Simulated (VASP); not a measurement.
# ZrS2 in VASP: single point with PBE+D3(BJ)

Aim: the single point of ZrS2 with PBE+D3(BJ).

Program: VASP 6.6.1. These are calculated values, not measurements. Logs are shortened: lines on timing, memory, paths and dates and some standing lists are left out, and cuts for length are marked.

### Step 1. The cell of the first run

The cell holds a slab with vacuum, 3 atoms: a = 3.610 Å, b = 3.610 Å, c = 22.500 Å, α = 90.00°, β = 90.00°, γ = 120.00°.

### Step 2. Single point, PBE+D3(BJ)

Input file INCAR:

```
SYSTEM = ZrS2
PREC = Accurate ; ENCUT = 400
EDIFF = 1E-6 ; ISMEAR = 0
SIGMA = 0.04 ; LREAL = .False.
LASPH = .True. ; NELM = 120
ALGO = Normal ; ISIF = 2
LWAVE = .False. ; LCHARG = .True.
LDIPOL = .True. ; IDIPOL = 3
DIPOL = 0.5 0.5 0.393 ; GGA = PE
IVDW = 12 ; LELF = .True.
LVHAR = .True. ; LVACPOTAV = .True.
NBANDS = 19 ; GGA_COMPAT = .False.
NELMDL = -8
```

Input file KPOINTS:

```
regular mesh
0
Gamma
  12 12 1
  0 0 0
```

Input file POSCAR:

```
ZrS2
1.0
    3.6096709709      0.0000000000      0.0000000000
   -1.8048354854      3.1260667601      0.0000000000
    0.0000000000      0.0000000000     22.5000000000
S Zr
2 1
Direct
    0.3333333333      0.6666666667      0.3274119551
    0.6666666667      0.3333333333      0.4586697746
    0.0000000000      0.0000000000      0.3931002382
```

Potentials or basis: VASP PAW PBE potentials, release 64 (S, Zr_sv).

On the command line:

```sh
$ cat potpaw_PBE.64/S/POTCAR potpaw_PBE.64/Zr_sv/POTCAR > POTCAR
$ mpirun -np 1 vasp_std > vasp.out
```

OUTCAR:

```text
SYSTEM = ZrS2
   PREC = Accurate
   ENCUT = 400
   EDIFF = 1E-6
   ISMEAR = 0
   LREAL = .False.
   LASPH = .True.
   NELM = 120
   ISIF = 2
   GGA = PE
   IVDW = 12
   NELMDL = -8
 IVDW          = 12

 ion  position               nearest neighbor table
   1  0.333  0.667  0.327-   3 2.55   3 2.55   3 2.55
   2  0.667  0.333  0.459-   3 2.55   3 2.55   3 2.55
   3  0.000  0.000  0.393-   2 2.55   2 2.55   2 2.55   1 2.55   1 2.55   1 2.55

  LATTYP: Found a hexagonal cell.
 ALAT       =     3.6096709709
 C/A-ratio  =     6.2332551031

  Lattice vectors:

 A1 = (   3.6096709709,   0.0000000000,   0.0000000000)
 A2 = (  -1.8048354854,   3.1260667601,   0.0000000000)
 A3 = (   0.0000000000,   0.0000000000,  22.5000000000)

Analysis of symmetry for initial positions (statically):
=====================================================================
 Subroutine PRICEL returns:
 Original cell was already a primitive cell.

 Routine SETGRP: Setting up the symmetry group for a
 hexagonal supercell.

 Subroutine GETGRP returns: Found  6 space group operations
 (whereof  6 operations were pure point group operations)
 out of a pool of 24 trial point group operations.

The static configuration has the point symmetry C_3v.

Analysis of symmetry for dynamics (positions and initial velocities):
=====================================================================
 Subroutine PRICEL returns:
 Original cell was already a primitive cell.

 Routine SETGRP: Setting up the symmetry group for a
 hexagonal supercell.

 Subroutine GETGRP returns: Found  6 space group operations
 (whereof  6 operations were pure point group operations)
 out of a pool of 24 trial point group operations.

The dynamic configuration has the point symmetry C_3v.

 Subroutine INISYM returns: Found  6 space group operations
 (whereof  6 operations are pure point group operations),
 and found     1 'primitive' translations

----------------------------------------------------------------------------------------

                                     Primitive cell

  volume of cell :     253.8916

  direct lattice vectors                    reciprocal lattice vectors
     3.609670971  0.000000000  0.000000000     0.277033560  0.159945401  0.000000000
    -1.804835485  3.126066760  0.000000000     0.000000000  0.319890801  0.000000000
     0.000000000  0.000000000 22.500000000     0.000000000  0.000000000  0.044444444

  length of vectors
     3.609670971  3.609670971 22.500000000     0.319890801  0.319890801  0.044444444

  position of ions in fractional coordinates (direct lattice)
     0.333333333  0.666666667  0.327411955
     0.666666667  0.333333333  0.458669775
     0.000000000  0.000000000  0.393100238

  ion indices of the primitive-cell ions
   primitive index   ion index
                 1           1
                 2           2
                 3           3

----------------------------------------------------------------------------------------

 KPOINTS: regular mesh

Automatic generation of k-mesh.
 Grid dimensions read from file:
 generate k-points for:   12   12    1

 Generating k-lattice:

  Cartesian coordinates                     Fractional coordinates (reciprocal lattice)
     0.023086130  0.013328783  0.000000000     0.083333333  0.000000000  0.000000000
     0.000000000  0.026657567  0.000000000     0.000000000  0.083333333  0.000000000
     0.000000000  0.000000000  0.044444444     0.000000000  0.000000000  1.000000000

  Length of vectors
     0.026657567  0.026657567  0.044444444

  Shift w.r.t. Gamma in fractional coordinates (k-lattice)
     0.000000000  0.000000000  0.000000000

 Subroutine IBZKPT returns following result:
 ===========================================

 Found     19 irreducible k-points:

 Following reciprocal coordinates:
            Coordinates               Weight
  0.000000  0.000000  0.000000      1.000000
  0.083333  0.000000  0.000000      6.000000
  0.166667  0.000000  0.000000      6.000000
  0.250000  0.000000  0.000000      6.000000
  0.333333  0.000000  0.000000      6.000000
  0.416667  0.000000  0.000000      6.000000
[... 11 lines left out ...]
  0.333333  0.250000  0.000000     12.000000
  0.333333  0.333333  0.000000      2.000000
   k-points           NKPTS =     19   k-points in BZ     NKDIM =     19   number of bands    NBANDS=     19
   number of dos      NEDOS =    301   number of ions     NIONS =      3
   total plane-waves  NPLWV =  86400
   dimension x,y,z NGX =    24 NGY =   24 NGZ =  150
   dimension x,y,z NGXF=    48 NGYF=   48 NGZF=  300
   ions per type =               2   1
   NGX,Y,Z   is equivalent  to a cutoff of  11.05, 11.05, 11.08 a.u.
   NGXF,Y,Z  is equivalent  to a cutoff of  22.11, 22.11, 22.17 a.u.
 SYSTEM =  ZrS2
   PREC   = accura    normal or accurate (medium, high low for compatibility)
   ISTART =      0    job   : 0-new  1-cont  2-samecut
   ICHARG =      2    charge: 1-file 2-atom 10-const
   ISPIN  =      1    spin polarized calculation?
   LNONCOLLINEAR =      F non collinear calculations
   LSORBIT =      F    spin-orbit coupling
   LASPH  =      T    aspherical Exc in radial PAW
   ENCUT  =  400.0 eV  29.40 Ry    5.42 a.u.   5.89  5.89 36.69*2*pi/ulx,y,z
   NELM   =    120;   NELMIN=  2; NELMDL= -8     # of ELM steps
   EDIFF  = 0.1E-05   stopping-criterion for ELM
   LREAL  =      F    real-space projection
   EDIFFG = 0.1E-04   stopping-criterion for IOM
   NSW    =      0    number of steps for IOM
   IBRION =     -1    ionic relax: 0-MD 1-quasi-New 2-CG
   NFREE  =      0    steps in history (QN), initial steepest desc. (CG)
   ISIF   =      2    stress and relaxation
   ISYM   =      2    0-nonsym 1-usesym 2-fastsym
   POTIM  = 0.5000    time-step for ionic-motion
   TEBEG  =    0.0;   TEEND  =   0.0 temperature during run
   PSTRESS=    0.0 pullay stress
   NELECT =      24.0000    total number of electrons
   NUPDOWN=      -1.0000    fix difference up-down
   EMIN   =  10.00;   EMAX   =-10.00  energy-range for DOS
   EFERMI =   0.00;   METHOD = LEGACY
   ISMEAR =     0;   SIGMA  =   0.04  broadening in eV -4-tet -1-fermi 0-gaus
   EFERMI_NEDOS =   21; number of points for ismear=-14 and -15
   IALGO  =     38    algorithm
   IMIX   =      4    mixing-type and parameters
     AMIX     =   0.40;   BMIX     =  1.00
     AMIX_MAG =   1.60;   BMIX_MAG =  1.00
  volume/ion in A,a.u.               =      84.63       571.12
  Fermi-wavevector in a.u.,A,eV,Ry     =   0.745754  1.409271  7.566874  0.556150
  Thomas-Fermi vector in A             =   1.841415
   LORBIT       =      0    0 simple, 1 ext, 2 COOP (PROOUT), +10 PAW based schemes
   GGA     = PE    functional components
   LHFCALC =     F    Hartree Fock is set to
   AEXX    =    0.0000 exact exchange contribution
   IVDW    =    12    specifies the selected vdW correction
   LEPSILON=     F    determine dielectric tensor
   LRPA    =     F    only Hartree local field effects (RPA)
 non-spin polarized calculation
 Gauss-broadening in eV      SIGMA  =   0.04
  energy-cutoff  :      400.00
  volume of cell :      253.89
 maximum number of plane-waves:      4632
 NGX is ok and might be reduce to    24
   NGX = 11   NGY = 11   NGZ = 73

 dipolmoment           0.000000      0.000000      0.000034 electrons x Angstroem

 number of electron      24.0000003 magnetization

 dipolmoment           0.000000      0.000000     -0.000535 electrons x Angstroem

 Free energy of the ion-electron system (eV)
  ---------------------------------------------------
  ext. energy  EPLUGINS =         0.00000000
  ---------------------------------------------------
  free energy    TOTEN  =       -21.40434295 eV

  energy without entropy =      -21.40434295  energy(sigma->0) =      -21.40434295

 E-fermi :  -3.0526     XC(G=0):  -2.9887

 val. band max:       -3.3981884518   @ k =   0.0000   0.0000   0.0000
 cond. band min:      -2.4283048797   @ k =   0.5000   0.0000   0.0000
 fundamental gap:      0.9698835721
 Fermi energy:        -3.0526042814

 k-point     1 :       0.0000    0.0000    0.0000
  band No.  band energies     occupation
      1     -52.2433      2.00000
      2     -30.3220      2.00000
      3     -30.1504      2.00000
      4     -30.1504      2.00000
      5     -15.9405      2.00000
      6     -14.7967      2.00000
[... 11 lines left out ...]
     18       2.1201      0.00000
     19       2.5471      0.00000

 k-point     2 :       0.0833    0.0000    0.0000
  band No.  band energies     occupation
      1     -52.2417      2.00000
      2     -30.3174      2.00000
      3     -30.1714      2.00000
      4     -30.1549      2.00000
      5     -15.8656      2.00000
      6     -14.8050      2.00000
[... 11 lines left out ...]
     18       2.3237      0.00000
     19       2.6951      0.00000

 k-point     3 :       0.1667    0.0000    0.0000
  band No.  band energies     occupation
      1     -52.2374      2.00000
      2     -30.3050      2.00000
      3     -30.2281      2.00000
      4     -30.1671      2.00000
      5     -15.6575      2.00000
      6     -14.8260      2.00000
[... 11 lines left out ...]
     18       2.7933      0.00000
     19       3.0777      0.00000

 k-point     4 :       0.2500    0.0000    0.0000
  band No.  band energies     occupation
      1     -52.2316      2.00000
      2     -30.3068      2.00000
      3     -30.2856      2.00000
      4     -30.1837      2.00000
      5     -15.3720      2.00000
      6     -14.8405      2.00000
[... 297 lines left out ...]
     18       4.6842      0.00000
     19       4.7241      0.00000

 k-point    18 :       0.3333    0.2500    0.0000
  band No.  band energies     occupation
      1     -52.2177      2.00000
      2     -30.3977      2.00000
      3     -30.3089      2.00000
      4     -30.2465      2.00000
      5     -14.8267      2.00000
      6     -14.6581      2.00000
[... 11 lines left out ...]
     18       4.7899      0.00000
     19       5.0391      0.00000

 k-point    19 :       0.3333    0.3333    0.0000
  band No.  band energies     occupation
      1     -52.2169      2.00000
      2     -30.3596      2.00000
      3     -30.3593      2.00000
      4     -30.2444      2.00000
      5     -14.7260      2.00000
      6     -14.7166      2.00000
[... 11 lines left out ...]
     18       5.1384      0.00000
     19       5.7105      0.00000

------------------------ aborting loop because EDIFF is reached ----------------------------------------

 Edisp (eV)   -0.75184

 E8    (eV) :    -0.3410

  FORCE on cell =-STRESS in cart. coord.  units (eV):
  Direction    XX          YY          ZZ          XY          YZ          ZX
  --------------------------------------------------------------------------------------
  -------------------------------------------------------------------------------------
  Total       0.68768     0.68768    -0.01852     0.00000    -0.00000     0.00000
  in kB       4.33958     4.33958    -0.11686     0.00000    -0.00000     0.00000
  external pressure =        2.85 kB  Pullay stress =        0.00 kB

 VOLUME and BASIS-vectors are now :
 -----------------------------------------------------------------------------
  energy-cutoff  :      400.00
  volume of cell :      253.89
      direct lattice vectors                 reciprocal lattice vectors
     3.609670971  0.000000000  0.000000000     0.277033560  0.159945401  0.000000000
    -1.804835485  3.126066760  0.000000000     0.000000000  0.319890801  0.000000000
     0.000000000  0.000000000 22.500000000     0.000000000  0.000000000  0.044444444

 POSITION                                       TOTAL-FORCE (eV/Angst)
 -----------------------------------------------------------------------------------
     -0.00000      2.08404      7.36677         0.000000      0.000000      0.001271
      1.80484      1.04202     10.32007         0.000000      0.000000      0.021329
      0.00000      0.00000      8.84476        -0.000000     -0.000000     -0.022600
 -----------------------------------------------------------------------------------
    total drift:                                0.000000     -0.000000     -0.000238

  FREE ENERGIE OF THE ION-ELECTRON SYSTEM (eV)
  ---------------------------------------------------
  free  energy   TOTEN  =       -22.1561779885 eV

  energy  without entropy=      -22.1561779885  energy(sigma->0) =      -22.15617799

 vacuum level on the upper side and lower side of the slab         2.910         2.919
```

It took 54 s on 1 thread of Intel Xeon 8481C, shared host; peak memory 0.31 GiB.

Results:

* Free energy: -22.1562 eV
* Largest force: 0.023 eV/Å
* Band gap on the k mesh: 0.97 eV (least direct gap 1.67 eV)
* Dispersion energy per atom: -0.251 eV

Forces in eV/Å, atoms in the order of the input:
```
S    0.000  0.000  0.001
S    0.000  0.000  0.021
Zr   0.000  0.000 -0.023
```

Levels at points of the mesh, in eV from the valence-band top:
```tsv
k point	band 8	band 9	band 10	band 11	band 12	band 13	band 14	band 15	band 16	band 17
(0.00, 0.00, 0.00)	-2.61	-2.61	-1.01	0.00	0.00	1.67	1.67	2.46	5.18	5.18
(0.50, 0.00, 0.00)	-2.87	-2.46	-2.43	-1.28	-0.92	0.97	3.52	3.90	5.62	6.26
```
